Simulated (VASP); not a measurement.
# CoBr (P6/mmm) in VASP: further runs

CoBr is run at these levels: PBE+U; tasks: single point.

Program: VASP 6.6.1. These are calculated values, not measurements. Logs are shortened: lines on timing, memory, paths and dates and some standing lists are left out, and cuts for length are marked.

## (1) The cell of the first run

The structure is hexagonal, space group P6/mmm (No. 191). Conventional cell: a = 3.498 Å, b = 3.498 Å, c = 4.502 Å, α = 90.00°, β = 90.00°, γ = 120.00°. Co (site symmetry 6/mmm) has 2 Br at 2.25 Å within 3.0 Å. Br (site symmetry 6/mmm) has 2 Co at 2.25 Å within 3.0 Å.

## (2) Single point, PBE+U, collinear spin, ferromagnetic start

Contents of INCAR:

```
SYSTEM = CoBr
PREC = Accurate
ENCUT = 520
EDIFF = 1E-7
ISMEAR = 1
SIGMA = 0.1
LREAL = .False.
LASPH = .True.
NELM = 150
ALGO = Normal
ISIF = 2
LWAVE = .False.
LCHARG = .False.
ISPIN = 2
MAGMOM = 2.5 0
LORBIT = 11
LMAXMIX = 4
LDAU = .True.
LDAUTYPE = 2
LDAUL = 2 -1
LDAUU = 2 0
LDAUJ = 0 0
LDAUPRINT = 1
GGA = PE
NBANDS = 19
```

Contents of KPOINTS:

```
regular mesh
0
Gamma
  6 6 4
  0 0 0
```

Contents of POSCAR:

```
CoBr
1.0
    3.4979560000      0.0000000000      0.0000000000
   -1.7489780000      3.0293190000      0.0000000000
    0.0000000000      0.0000000000      4.5020260000
Co Br
1 1
Direct
    0.0000000000      0.0000000000      0.0000000000
    0.0000000000      0.0000000000      0.5000000000
```

Potentials or basis: VASP PAW PBE potentials, release 64 (Co, Br).

The run is started by

```sh
$ cat potpaw_PBE.64/Co/POTCAR potpaw_PBE.64/Br/POTCAR > POTCAR
$ mpirun -np 1 vasp_std > vasp.out
```

OUTCAR:

```text
SYSTEM = CoBr
   PREC = Accurate
   ENCUT = 520
   EDIFF = 1E-7
   ISMEAR = 1
   LREAL = .False.
   LASPH = .True.
   NELM = 150
   ISIF = 2
   ISPIN = 2
   LORBIT = 11
   GGA = PE

 ion  position               nearest neighbor table
   1  0.000  0.000  0.000-   2 2.25   2 2.25
   2  0.000  0.000  0.500-   1 2.25   1 2.25

  LATTYP: Found a hexagonal cell.
 ALAT       =     3.4979560000
 C/A-ratio  =     1.2870447770

  Lattice vectors:

 A1 = (   3.4979560000,   0.0000000000,   0.0000000000)
 A2 = (  -1.7489780000,   3.0293190000,   0.0000000000)
 A3 = (   0.0000000000,   0.0000000000,   4.5020260000)

Analysis of symmetry for initial positions (statically):
=====================================================================
 Subroutine PRICEL returns:
 Original cell was already a primitive cell.

 Routine SETGRP: Setting up the symmetry group for a
 hexagonal supercell.

 Subroutine GETGRP returns: Found 24 space group operations
 (whereof 24 operations were pure point group operations)
 out of a pool of 24 trial point group operations.

The static configuration has the point symmetry D_6h.

Analysis of symmetry for dynamics (positions and initial velocities):
=====================================================================
 Subroutine PRICEL returns:
 Original cell was already a primitive cell.

 Routine SETGRP: Setting up the symmetry group for a
 hexagonal supercell.

 Subroutine GETGRP returns: Found 24 space group operations
 (whereof 24 operations were pure point group operations)
 out of a pool of 24 trial point group operations.

The dynamic configuration has the point symmetry D_6h.

Analysis of structural, dynamic, and magnetic symmetry:
=====================================================================
 Subroutine PRICEL returns:
 Original cell was already a primitive cell.

 Routine SETGRP: Setting up the symmetry group for a
 hexagonal supercell.

 Subroutine GETGRP returns: Found 24 space group operations
 (whereof 24 operations were pure point group operations)
 out of a pool of 24 trial point group operations.

The overall configuration has the point symmetry D_6h.

 Subroutine INISYM returns: Found 24 space group operations
 (whereof 24 operations are pure point group operations),
 and found     1 'primitive' translations

----------------------------------------------------------------------------------------

                                     Primitive cell

  volume of cell :      47.7054

  direct lattice vectors                    reciprocal lattice vectors
     3.497956000  0.000000000  0.000000000     0.285881240  0.165053598  0.000000000
    -1.748978000  3.029319000  0.000000000     0.000000000  0.330107196  0.000000000
     0.000000000  0.000000000  4.502026000     0.000000000  0.000000000  0.222122218

  length of vectors
     3.497956000  3.497956210  4.502026000     0.330107216  0.330107196  0.222122218

  position of ions in fractional coordinates (direct lattice)
     0.000000000  0.000000000  0.000000000
     0.000000000  0.000000000  0.500000000

  ion indices of the primitive-cell ions
   primitive index   ion index
                 1           1
                 2           2

----------------------------------------------------------------------------------------

 KPOINTS: regular mesh

Automatic generation of k-mesh.
 Grid dimensions read from file:
 generate k-points for:    6    6    4

 Generating k-lattice:

  Cartesian coordinates                     Fractional coordinates (reciprocal lattice)
     0.047646873  0.027508933  0.000000000     0.166666667  0.000000000  0.000000000
     0.000000000  0.055017866  0.000000000     0.000000000  0.166666667  0.000000000
[... 67 lines left out ...]
   EMIN   =  10.00;   EMAX   =-10.00  energy-range for DOS
   EFERMI =   0.00;   METHOD = LEGACY
   ISMEAR =     1;   SIGMA  =   0.10  broadening in eV -4-tet -1-fermi 0-gaus
   EFERMI_NEDOS =   21; number of points for ismear=-14 and -15
   IALGO  =     38    algorithm
   IMIX   =      4    mixing-type and parameters
     AMIX     =   0.40;   BMIX     =  1.00
     AMIX_MAG =   1.60;   BMIX_MAG =  1.00
  volume/ion in A,a.u.               =      23.85       160.97
  Fermi-wavevector in a.u.,A,eV,Ry     =   1.137433  2.149436 17.602580  1.293753
  Thomas-Fermi vector in A             =   2.274138
   LORBIT       =     11    0 simple, 1 ext, 2 COOP (PROOUT), +10 PAW based schemes
 LDA+U is selected, type is set to LDAUTYPE =  2
   angular momentum for each species LDAUL =     2   -1
   U (eV)           for each species LDAUU =   2.0  0.0
   J (eV)           for each species LDAUJ =   0.0  0.0
   GGA     = PE    functional components
   LHFCALC =     F    Hartree Fock is set to
   AEXX    =    0.0000 exact exchange contribution
   IVDW    =     0    specifies the selected vdW correction
   LEPSILON=     F    determine dielectric tensor
   LRPA    =     F    only Hartree local field effects (RPA)
 spin polarized calculation
 Methfessel and Paxton  Order N= 1 SIGMA  =   0.10
  energy-cutoff  :      520.00
  volume of cell :       47.71
 maximum number of plane-waves:      1319
 NGX is ok and might be reduce to    28
   NGX = 13   NGY = 13   NGZ = 17

atom =   1  type =  1  l = 2

 onsite density matrix

spin component  1

  0.9416  0.0000 -0.0000  0.0000 -0.0000
  0.0000  0.9505  0.0000  0.0000  0.0000
 -0.0000  0.0000  0.9229 -0.0000  0.0000
  0.0000  0.0000 -0.0000  0.9505  0.0000
 -0.0000  0.0000  0.0000  0.0000  0.9416

spin component  2

  0.5948  0.0000 -0.0000 -0.0000  0.0000
  0.0000  0.5524  0.0000 -0.0000 -0.0000
 -0.0000  0.0000  0.3657  0.0000  0.0000
 -0.0000 -0.0000  0.0000  0.5524 -0.0000
  0.0000 -0.0000  0.0000 -0.0000  0.5948

 occupancies and eigenvectors

  o =  0.3657  v =  0.0000  0.0000  0.0000  0.0000  0.0000  0.0000  0.0000  1.0000 -0.0000 -0.0000      0.0000  0.0000  0.0000  0.0000  0.0000  0.0000  0.0000  0.0000  0.0000  0.0000
  o =  0.5524  v =  0.0000  0.0000  0.0000  0.0000  0.0000  0.0000 -0.0000  0.0000  1.0000 -0.0000      0.0000  0.0000  0.0000  0.0000  0.0000  0.0000  0.0000  0.0000  0.0000  0.0000
  o =  0.5524  v =  0.0000  0.0000  0.0000  0.0000  0.0000  0.0000 -1.0000  0.0000 -0.0000 -0.0000      0.0000  0.0000  0.0000  0.0000  0.0000  0.0000  0.0000  0.0000  0.0000  0.0000
  o =  0.5948  v =  0.0000  0.0000  0.0000  0.0000  0.0000  1.0000  0.0000  0.0000  0.0000  0.0000      0.0000  0.0000  0.0000  0.0000  0.0000  0.0000  0.0000  0.0000  0.0000  0.0000
  o =  0.5948  v =  0.0000  0.0000  0.0000  0.0000  0.0000  0.0000  0.0000 -0.0000 -0.0000 -1.0000      0.0000  0.0000  0.0000  0.0000  0.0000  0.0000  0.0000  0.0000  0.0000  0.0000
  o =  0.9229  v =  0.0000 -0.0000  1.0000 -0.0000 -0.0000  0.0000  0.0000  0.0000  0.0000  0.0000      0.0000  0.0000  0.0000  0.0000  0.0000  0.0000  0.0000  0.0000  0.0000  0.0000
  o =  0.9416  v =  1.0000  0.0000  0.0000  0.0000  0.0000  0.0000  0.0000  0.0000  0.0000  0.0000      0.0000  0.0000  0.0000  0.0000  0.0000  0.0000  0.0000  0.0000  0.0000  0.0000
  o =  0.9416  v =  0.0000 -0.0000  0.0000  0.0000  1.0000  0.0000  0.0000  0.0000  0.0000  0.0000      0.0000  0.0000  0.0000  0.0000  0.0000  0.0000  0.0000  0.0000  0.0000  0.0000
  o =  0.9505  v =  0.0000 -0.0000  0.0000  1.0000 -0.0000  0.0000  0.0000  0.0000  0.0000  0.0000      0.0000  0.0000  0.0000  0.0000  0.0000  0.0000  0.0000  0.0000  0.0000  0.0000
  o =  0.9505  v =  0.0000  1.0000  0.0000  0.0000  0.0000  0.0000  0.0000  0.0000  0.0000  0.0000      0.0000  0.0000  0.0000  0.0000  0.0000  0.0000  0.0000  0.0000  0.0000  0.0000

 number of electron      16.0000002 magnetization       2.0971950

 Free energy of the ion-electron system (eV)
  ---------------------------------------------------
  ext. energy  EPLUGINS =         0.00000000
  ---------------------------------------------------
  free energy    TOTEN  =        -5.71950989 eV

  energy without entropy =       -5.71823470  energy(sigma->0) =       -5.71908483

 E-fermi :   3.3637     XC(G=0):  -9.2666

 val. band max:        3.3469645949   @ k =   0.3333   0.1667   0.0000
 cond. band min:       3.3813014347   @ k =   0.3333   0.0000   0.2500
 fundamental gap:      0.0343368399
 Fermi energy:         3.3636950846

 spin component 1

 k-point     1 :       0.0000    0.0000    0.0000
  band No.  band energies     occupation
      1     -13.1835      1.00000
      2      -1.9006      1.00000
      3      -0.4951      1.00000
      4       0.2223      1.00000
      5       0.2223      1.00000
      6       0.6499      1.00000
[... 438 lines left out ...]
      5       0.6919      1.00000
      6       0.6919      1.00000
[... 11 lines left out ...]
     18      18.7061      0.00000
     19      20.2602      0.00000
 Fermi energy:         3.3636950846

 spin component 2

 k-point     1 :       0.0000    0.0000    0.0000
  band No.  band energies     occupation
      1     -12.9926      1.00000
      2      -1.8562      1.00000
      3       1.2165      1.00000
      4       1.8403      1.00000
      5       1.8403      1.00000
      6       2.8568      1.00000
[... 439 lines left out ...]
      6       2.9381      1.00000
[... 11 lines left out ...]
     18      18.7393      0.00000
     19      20.4997      0.00000

------------------------ aborting loop because EDIFF is reached ----------------------------------------

  FORCE on cell =-STRESS in cart. coord.  units (eV):
  Direction    XX          YY          ZZ          XY          YZ          ZX
  --------------------------------------------------------------------------------------
  -------------------------------------------------------------------------------------
  Total       -0.0709263     -0.0709263      0.5731806      0.0000000      0.0000000     -0.0000000
  in kB       -2.3820477     -2.3820481     19.2501754      0.0000000      0.0000000     -0.0000000
  external PRESSURE =       4.8286932 kB  Pullay stress =       0.0000000 kB

 VOLUME and BASIS-vectors are now :
 -----------------------------------------------------------------------------
  energy-cutoff  :      520.00
  volume of cell :       47.71
      direct lattice vectors                 reciprocal lattice vectors
     3.497956000  0.000000000  0.000000000     0.285881240  0.165053598  0.000000000
    -1.748978000  3.029319000  0.000000000     0.000000000  0.330107196  0.000000000
     0.000000000  0.000000000  4.502026000     0.000000000  0.000000000  0.222122218

 POSITION                                       TOTAL-FORCE (eV/Angst)
 -----------------------------------------------------------------------------------
      0.00000      0.00000      0.00000        -0.000000      0.000000      0.000000
      0.00000      0.00000      2.25101         0.000000      0.000000      0.000000
 -----------------------------------------------------------------------------------
    total drift:                               -0.000000      0.000000     -0.000000

  FREE ENERGIE OF THE ION-ELECTRON SYSTEM (eV)
  ---------------------------------------------------
  free  energy   TOTEN  =        -5.7195098885 eV

  energy  without entropy=       -5.7182347012  energy(sigma->0) =       -5.71908483

 total charge

# of ion       s       p       d       tot
------------------------------------------
    1        0.328   0.249   7.343   7.920
    2        1.606   3.266   0.048   4.920
--------------------------------------------------
tot          1.934   3.514   7.392  12.840

 magnetization (x)

# of ion       s       p       d       tot
------------------------------------------
    1        0.017  -0.009   2.047   2.055
    2        0.009   0.129  -0.000   0.138
--------------------------------------------------
tot          0.026   0.120   2.047   2.193
```

It took 79 s on 1 thread of AMD EPYC 7R13 (Zen 3), shared host; peak memory 0.17 GiB.

Results:

```yaml
Free_energy: -5.7195 eV
Pressure: 0.5 GPa
Net_moment: 2.10 μB per cell
Site_moments: Co +2.06; Br +0.14 μB
Valence_electrons_inside_the_program's_atomic_spheres: Co 7.92; Br 4.92
```

Stress tensor (GPa, compression positive):
```
-0.24  0.00  0.00
 0.00 -0.24  0.00
 0.00  0.00  1.93
```

Levels at points of the mesh, in eV from the Fermi level:
Spin up:
```
           k point  band 7  band 8  band 9  band 10  band 11  band 12
(0.00, 0.00, 0.00)   -2.71   -1.74   -1.74    -0.84     6.89    10.35
(0.50, 0.00, 0.00)   -2.79   -2.55   -2.38     2.61     3.62     6.67
(0.00, 0.00, 0.50)   -2.71   -0.71   -0.71     4.55     5.59     8.08
(0.50, 0.00, 0.50)   -2.24   -1.68   -1.21     1.10     6.47     6.99
```
Spin down:
| k point | band 3 | band 4 | band 5 | band 6 | band 7 | band 8 | band 9 | band 10 | band 11 | band 12 |
| --- | --- | --- | --- | --- | --- | --- | --- | --- | --- | --- |
| (0.00, 0.00, 0.00) | -2.15 | -1.52 | -1.52 | -0.51 | -0.51 | -0.27 | -0.27 | 0.64 | 7.20 | 10.15 |
| (0.50, 0.00, 0.00) | -4.44 | -2.34 | -1.07 | -0.91 | -0.61 | 0.21 | 0.27 | 3.15 | 3.42 | 6.96 |
| (0.00, 0.00, 0.50) | -2.32 | -2.32 | -1.67 | -0.26 | -0.26 | 0.82 | 0.82 | 5.50 | 5.70 | 8.36 |
| (0.50, 0.00, 0.50) | -5.23 | -2.93 | -0.83 | 0.14 | 0.22 | 0.60 | 0.87 | 0.99 | 6.51 | 7.36 |

Eigenvalues of the final occupation matrices:
| site | spin | trace | eigenvalues |
| --- | --- | --- | --- |
| site 1 d | 1 | 4.71 | 0.92 0.94 0.94 0.95 0.95 |
| site 1 d | 2 | 2.66 | 0.37 0.55 0.55 0.59 0.59 |

## (3) Single point, PBE+U, collinear spin, ferromagnetic start

Contents of INCAR:

```
  PREC = Accurate
  ENCUT = 520
  EDIFF = 1E-7
  ISMEAR = 1
  SIGMA = 0.1
  LREAL = F
  LASPH = T
  NELM = 150
  ALGO = Normal
  ISIF = 2
  LWAVE = F
  LCHARG = T
  ISPIN = 2
  MAGMOM = 2.5 0
  LORBIT = 11
  LMAXMIX = 4
  LDAU = T
  LDAUTYPE = 2
  LDAUL = 2 -1
  LDAUU = 4 0
  LDAUJ = 0 0
  LDAUPRINT = 1
  GGA = PE
  LELF = T
  LVHAR = T
  NBANDS = 19
```

Contents of KPOINTS:

```
regular mesh
0
Gamma
  6 6 4
```

POSCAR is that of step 2.

Potentials or basis: VASP PAW PBE potentials, release 64 (Co, Br).

The run is started by

```sh
$ cat potpaw_PBE.64/Co/POTCAR potpaw_PBE.64/Br/POTCAR > POTCAR
$ mpirun -np 1 vasp_std > vasp.out
```

Run time: 63 s. Hardware: 1 thread of AMD EPYC 7R13 (Zen 3), shared host; peak memory 0.17 GiB.

The run converged. Its results:

* Free energy: -5.3149 eV
* Pressure: 6.9 GPa
* Band gap on the k mesh: zero (filled and empty bands overlap)
* Net moment: 2.02 μB per cell
* Site moments: Co +1.96; Br +0.04 μB
* Valence electrons inside the program's atomic spheres: Co 8.03; Br 4.97

Stress tensor (GPa, compression positive):
```
 5.07  0.00  0.00
 0.00  5.07  0.00
 0.00  0.00 10.46
```

Levels at points of the mesh, in eV from the Fermi level:
Spin up:
| k point | band 6 | band 7 | band 8 | band 9 | band 10 | band 11 | band 12 | band 13 |
| --- | --- | --- | --- | --- | --- | --- | --- | --- |
| (0.00, 0.00, 0.00) | -1.91 | -1.91 | -1.23 | -1.23 | -0.42 | 7.27 | 10.68 | 10.75 |
| (0.50, 0.00, 0.00) | -2.78 | -2.06 | -2.05 | -1.53 | 3.07 | 4.06 | 7.07 | 7.36 |
| (0.00, 0.00, 0.50) | -1.90 | -1.90 | -0.43 | -0.43 | 5.01 | 5.91 | 8.36 | 10.06 |
| (0.50, 0.00, 0.50) | -2.34 | -1.53 | -1.07 | -1.04 | 1.44 | 6.84 | 7.45 | 7.64 |
Spin down:
| k point | band 5 | band 6 | band 7 | band 8 | band 9 | band 10 |
| --- | --- | --- | --- | --- | --- | --- |
| (0.00, 0.00, 0.00) | -1.13 | -0.64 | -0.64 | 0.15 | 2.66 | 2.66 |
| (0.50, 0.00, 0.00) | -1.67 | -0.86 | -0.18 | 1.70 | 2.51 | 3.64 |
| (0.00, 0.00, 0.50) | -1.41 | -0.63 | -0.63 | 3.61 | 3.61 | 5.39 |
| (0.50, 0.00, 0.50) | -1.30 | -0.18 | 0.01 | 1.48 | 3.19 | 3.51 |

Eigenvalues of the final occupation matrices:
| site | spin | trace | eigenvalues |
| --- | --- | --- | --- |
| site 1 d | 1 | 4.72 | 0.92 0.94 0.94 0.96 0.96 |
| site 1 d | 2 | 2.78 | 0.04 0.04 0.87 0.92 0.92 |

The state reached can hang on the start; a lower one may exist.

[end of part 1 of 2]
